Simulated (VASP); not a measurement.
# Au (I4/mmm) in VASP: single point with r2SCAN

Aim: the single point of Au with r2SCAN.

Program: VASP 6.6.1. These are calculated values, not measurements. Logs are shortened: lines on timing, memory, paths and dates and some standing lists are left out, and cuts for length are marked.

## Step 1: The cell of the first run

The structure is tetragonal, space group I4/mmm (No. 139). Conventional cell: a = 2.864 Å, b = 2.864 Å, c = 4.070 Å, α = 90.00°, β = 90.00°, γ = 90.00°. Within 3.8 Å of Au (site symmetry 4/mmm) lie 12 Au at 2.86 to 2.87 Å.

## Step 2: Single point, r2SCAN

File POSCAR:

```
Au
1.0
    0.0000000000      2.0248250000      2.0350000000
    2.0248250000      0.0000000000      2.0350000000
    2.0248250000      2.0248250000      0.0000000000
Au
1
Direct
    0.0000000000      0.0000000000      0.0000000000
```

File INCAR.step1:

```
SYSTEM = Au
PREC = Accurate
ENCUT = 550
ISMEAR = 0
SIGMA = 0.1
LREAL = .FALSE.
LASPH = .TRUE.
NELM = 120
NBANDS = 12
GGA = PE
ALGO = Normal
EDIFF = 1E-5
LWAVE = .TRUE.
LCHARG = .FALSE.
GGA_COMPAT = .FALSE.
```

File INCAR.step2:

```
SYSTEM = Au
PREC = Accurate
ENCUT = 550
EDIFF = 1E-6
ISMEAR = 0
SIGMA = 0.1
LREAL = .FALSE.
LASPH = .TRUE.
NELM = 120
ALGO = Normal
ISIF = 2
LWAVE = .FALSE.
LCHARG = .FALSE.
METAGGA = R2SCAN
LMIXTAU = .TRUE.
NBANDS = 12
ISTART = 1
GGA_COMPAT = .FALSE.
```

File KPOINTS:

```
regular mesh
0
G
  15 15 15
  0 0 0
```

Potentials or basis: VASP PAW PBE potentials, release 64 (Au).

Launch:

```
$ cat potpaw_PBE.64/Au/POTCAR > POTCAR
$ cp INCAR.step1 INCAR
$ mpirun -np 1 vasp_std > vasp.out
$ cp INCAR.step2 INCAR
$ mpirun -np 1 vasp_std > vasp.out
```

OUTCAR:

```text
SYSTEM = Au
   PREC = Accurate
   ENCUT = 550
   EDIFF = 1E-6
   ISMEAR = 0
   LREAL = .FALSE.
   LASPH = .TRUE.
   NELM = 120
   ISIF = 2
   METAGGA = R2SCAN
   ISTART = 1

 ion  position               nearest neighbor table
   1  0.000  0.000  0.000-

  LATTYP: Found a body centered tetragonal cell.
 ALAT       =     2.8635349764
 C/A-ratio  =     1.4213201632

  Lattice vectors:

 A1 = (  -2.0248250000,   0.0000000000,   2.0350000000)
 A2 = (   2.0248250000,   0.0000000000,   2.0350000000)
 A3 = (   0.0000000000,   2.0248250000,  -2.0350000000)

Analysis of symmetry for initial positions (statically):
=====================================================================
 Subroutine PRICEL returns:
 Original cell was already a primitive cell.

 Routine SETGRP: Setting up the symmetry group for a
 body centered tetragonal supercell.

 Subroutine GETGRP returns: Found 16 space group operations
 (whereof 16 operations were pure point group operations)
 out of a pool of 16 trial point group operations.

The static configuration has the point symmetry D_4h.

Analysis of symmetry for dynamics (positions and initial velocities):
=====================================================================
 Subroutine PRICEL returns:
 Original cell was already a primitive cell.

 Routine SETGRP: Setting up the symmetry group for a
 body centered tetragonal supercell.

 Subroutine GETGRP returns: Found 16 space group operations
 (whereof 16 operations were pure point group operations)
 out of a pool of 16 trial point group operations.

The dynamic configuration has the point symmetry D_4h.

 Subroutine INISYM returns: Found 16 space group operations
 (whereof 16 operations are pure point group operations),
 and found     1 'primitive' translations

----------------------------------------------------------------------------------------

                                     Primitive cell

  volume of cell :      16.6867

  direct lattice vectors                    reciprocal lattice vectors
     0.000000000  2.024825000  2.035000000    -0.246934920  0.246934920  0.245700246
     2.024825000  0.000000000  2.035000000     0.246934920 -0.246934920  0.245700246
     2.024825000  2.024825000  0.000000000     0.246934920  0.246934920 -0.245700246

  length of vectors
     2.870738804  2.870738804  2.863534976     0.426992178  0.426992178  0.426992178

  position of ions in fractional coordinates (direct lattice)
     0.000000000  0.000000000  0.000000000

  ion indices of the primitive-cell ions
   primitive index   ion index
                 1           1

----------------------------------------------------------------------------------------

 KPOINTS: regular mesh

Automatic generation of k-mesh.
 Grid dimensions read from file:
 generate k-points for:   15   15   15

 Generating k-lattice:

  Cartesian coordinates                     Fractional coordinates (reciprocal lattice)
    -0.016462328  0.016462328  0.016380016     0.066666667 -0.000000000  0.000000000
     0.016462328 -0.016462328  0.016380016    -0.000000000  0.066666667  0.000000000
     0.016462328  0.016462328 -0.016380016     0.000000000  0.000000000  0.066666667

  Length of vectors
     0.028466145  0.028466145  0.028466145

  Shift w.r.t. Gamma in fractional coordinates (k-lattice)
     0.000000000  0.000000000  0.000000000

 Subroutine IBZKPT returns following result:
 ===========================================

 Found    288 irreducible k-points:

 Following reciprocal coordinates:
            Coordinates               Weight
  0.000000  0.000000  0.000000      1.000000
  0.066667 -0.000000  0.000000      8.000000
  0.133333 -0.000000  0.000000      8.000000
  0.200000 -0.000000  0.000000      8.000000
  0.266667 -0.000000  0.000000      8.000000
  0.333333  0.000000  0.000000      8.000000
[... 16 lines left out ...]
  0.133333  0.133333  0.000000      2.000000
  0.200000  0.133333  0.000000      8.000000
 [... further k-points ...]
   k-points           NKPTS =    288   k-points in BZ     NKDIM =    288   number of bands    NBANDS=     12
   number of dos      NEDOS =    301   number of ions     NIONS =      1
   total plane-waves  NPLWV =  13824
   dimension x,y,z NGX =    24 NGY =   24 NGZ =   24
   dimension x,y,z NGXF=    48 NGYF=   48 NGZF=   48
   ions per type =               1
   NGX,Y,Z   is equivalent  to a cutoff of  13.90, 13.90, 13.93 a.u.
   NGXF,Y,Z  is equivalent  to a cutoff of  27.80, 27.80, 27.87 a.u.
 SYSTEM =  Au
   PREC   = accura    normal or accurate (medium, high low for compatibility)
   ISTART =      1    job   : 0-new  1-cont  2-samecut
   ICHARG =      0    charge: 1-file 2-atom 10-const
   ISPIN  =      1    spin polarized calculation?
   LNONCOLLINEAR =      F non collinear calculations
   LSORBIT =      F    spin-orbit coupling
   LASPH  =      T    aspherical Exc in radial PAW
   ENCUT  =  550.0 eV  40.42 Ry    6.36 a.u.   5.49  5.49  5.48*2*pi/ulx,y,z
   NELM   =    120;   NELMIN=  2; NELMDL=  0     # of ELM steps
   EDIFF  = 0.1E-05   stopping-criterion for ELM
   LREAL  =      F    real-space projection
   EDIFFG = 0.1E-04   stopping-criterion for IOM
   NSW    =      0    number of steps for IOM
   IBRION =     -1    ionic relax: 0-MD 1-quasi-New 2-CG
   NFREE  =      0    steps in history (QN), initial steepest desc. (CG)
   ISIF   =      2    stress and relaxation
   ISYM   =      2    0-nonsym 1-usesym 2-fastsym
   POTIM  = 0.5000    time-step for ionic-motion
   TEBEG  =    0.0;   TEEND  =   0.0 temperature during run
   PSTRESS=    0.0 pullay stress
   NELECT =      11.0000    total number of electrons
   NUPDOWN=      -1.0000    fix difference up-down
   EMIN   =  10.00;   EMAX   =-10.00  energy-range for DOS
   EFERMI =   0.00;   METHOD = LEGACY
   ISMEAR =     0;   SIGMA  =   0.10  broadening in eV -4-tet -1-fermi 0-gaus
   EFERMI_NEDOS =   21; number of points for ismear=-14 and -15
   IALGO  =     38    algorithm
   IMIX   =      4    mixing-type and parameters
     AMIX     =   0.40;   BMIX     =  1.00
     AMIX_MAG =   1.60;   BMIX_MAG =  1.00
  volume/ion in A,a.u.               =      16.69       112.61
  Fermi-wavevector in a.u.,A,eV,Ry     =   1.424785  2.692453 27.619985  2.030012
  Thomas-Fermi vector in A             =   2.545239
   LORBIT       =      0    0 simple, 1 ext, 2 COOP (PROOUT), +10 PAW based schemes
   METAGGA = R2SCAN    functional components
   LHFCALC =     F    Hartree Fock is set to
   AEXX    =    0.0000 exact exchange contribution
   IVDW    =     0    specifies the selected vdW correction
   LEPSILON=     F    determine dielectric tensor
   LRPA    =     F    only Hartree local field effects (RPA)
 non-spin polarized calculation
 Gauss-broadening in eV      SIGMA  =   0.10
  energy-cutoff  :      550.00
  volume of cell :       16.69
 maximum number of plane-waves:       531
 NGX is ok and might be reduce to    24

 number of electron      10.9999999 magnetization

 Free energy of the ion-electron system (eV)
  ---------------------------------------------------
  ext. energy  EPLUGINS =         0.00000000
  ---------------------------------------------------
  free energy    TOTEN  =       -50.57056400 eV

  energy without entropy =      -50.56840838  energy(sigma->0) =      -50.56948619

 E-fermi :   9.8858     XC(G=0): -13.7819

 val. band max:        9.8847763944   @ k =   0.4667   0.0000   0.2667
 cond. band min:       9.8897314501   @ k =   0.4667   0.3333   0.0000
 fundamental gap:      0.0049550557
 Fermi energy:         9.8858154896

 k-point     1 :       0.0000    0.0000    0.0000
  band No.  band energies     occupation
      1      -0.6517      2.00000
      2       4.5773      2.00000
      3       4.6258      2.00000
      4       4.6258      2.00000
      5       6.1763      2.00000
      6       6.2269      2.00000
      7      24.9671      0.00000
      8      29.1410      0.00000
      9      29.2303      0.00000
     10      29.2303      0.00000
     11      34.5632      0.00000
     12      39.2142      0.00000

 k-point     2 :       0.0667   -0.0000    0.0000
  band No.  band energies     occupation
      1      -0.4876      2.00000
      2       4.5518      2.00000
      3       4.6552      2.00000
      4       4.6827      2.00000
      5       6.1521      2.00000
      6       6.2006      2.00000
      7      25.1601      0.00000
      8      28.2030      0.00000
      9      29.3678      0.00000
     10      29.4266      0.00000
     11      35.3388      0.00000
     12      37.5887      0.00000

 k-point     3 :       0.1333   -0.0000    0.0000
  band No.  band energies     occupation
      1      -0.0166      2.00000
      2       4.4347      2.00000
      3       4.7874      2.00000
      4       4.8199      2.00000
      5       6.1179      2.00000
      6       6.1590      2.00000
      7      25.4402      0.00000
      8      26.3720      0.00000
      9      29.9066      0.00000
     10      29.9652      0.00000
     11      34.2200      0.00000
     12      36.5477      0.00000
[... 286 lines left out ...]
 k-point    23 :       0.1333    0.1333    0.0000
  band No.  band energies     occupation
      1       0.1960      2.00000
      2       4.1597      2.00000
      3       5.0193      2.00000
      4       5.0193      2.00000
      5       5.7390      2.00000
      6       6.4127      2.00000
      7      25.9844      0.00000
      8      27.5627      0.00000
      9      28.4057      0.00000
     10      28.4057      0.00000
     11      34.7649      0.00000
     12      36.0228      0.00000

 k-point    24 :       0.2000    0.1333    0.0000
  band No.  band energies     occupation
      1       0.7295      2.00000
      2       3.9793      2.00000
      3       5.1409      2.00000
      4       5.2100      2.00000
      5       5.6832      2.00000
      6       6.5181      2.00000
      7      25.6143      0.00000
      8      26.6192      0.00000
      9      27.8902      0.00000
     10      28.9673      0.00000
     11      32.6149      0.00000
     12      35.6366      0.00000

 [... further k-points ...]

------------------------ aborting loop because EDIFF is reached ----------------------------------------

  FORCE on cell =-STRESS in cart. coord.  units (eV):
  Direction    XX          YY          ZZ          XY          YZ          ZX
  --------------------------------------------------------------------------------------
  -------------------------------------------------------------------------------------
  Total        0.9522840      0.9522840      0.9678079      0.0000000     -0.0000000      0.0000000
  in kB       91.4339907     91.4339907     92.9245283      0.0000000     -0.0000000      0.0000000
  external PRESSURE =      91.9308365 kB  Pullay stress =       0.0000000 kB

 VOLUME and BASIS-vectors are now :
 -----------------------------------------------------------------------------
  energy-cutoff  :      550.00
  volume of cell :       16.69
      direct lattice vectors                 reciprocal lattice vectors
     0.000000000  2.024825000  2.035000000    -0.246934920  0.246934920  0.245700246
     2.024825000  0.000000000  2.035000000     0.246934920 -0.246934920  0.245700246
     2.024825000  2.024825000  0.000000000     0.246934920  0.246934920 -0.245700246

 POSITION                                       TOTAL-FORCE (eV/Angst)
 -----------------------------------------------------------------------------------
      0.00000      0.00000      0.00000         0.000000     -0.000000      0.000000
 -----------------------------------------------------------------------------------
    total drift:                                0.000000     -0.000000     -0.000000

  FREE ENERGIE OF THE ION-ELECTRON SYSTEM (eV)
  ---------------------------------------------------
  free  energy   TOTEN  =       -50.5705639980 eV

  energy  without entropy=      -50.5684083779  energy(sigma->0) =      -50.56948619
```

Run time: 3.3 min. Hardware: 1 thread of Intel Xeon (Emerald Rapids), shared host; peak memory 0.19 GiB.

Results:

```
Free energy            : -50.5706 eV
Pressure               : 9.2 GPa
Band gap on the k mesh : zero (an odd number of electrons rules out a gap without spin polarisation)
```

Stress tensor (GPa, compression positive):
```
9.14 0.00 0.00
0.00 9.14 0.00
0.00 0.00 9.29
```

Levels at points of the mesh, in eV from the Fermi level:
```
           k point  band 4  band 5  band 6  band 7  band 8  band 9
(0.00, 0.00, 0.00)   -5.26   -3.71   -3.66   15.08   19.26   19.34
```

Caveat: the cell stands under pressure; the PAW data sets were made with another functional, which shifts forces and pressure a little; spin-orbit coupling is left out, which moves the levels of the heavy elements.
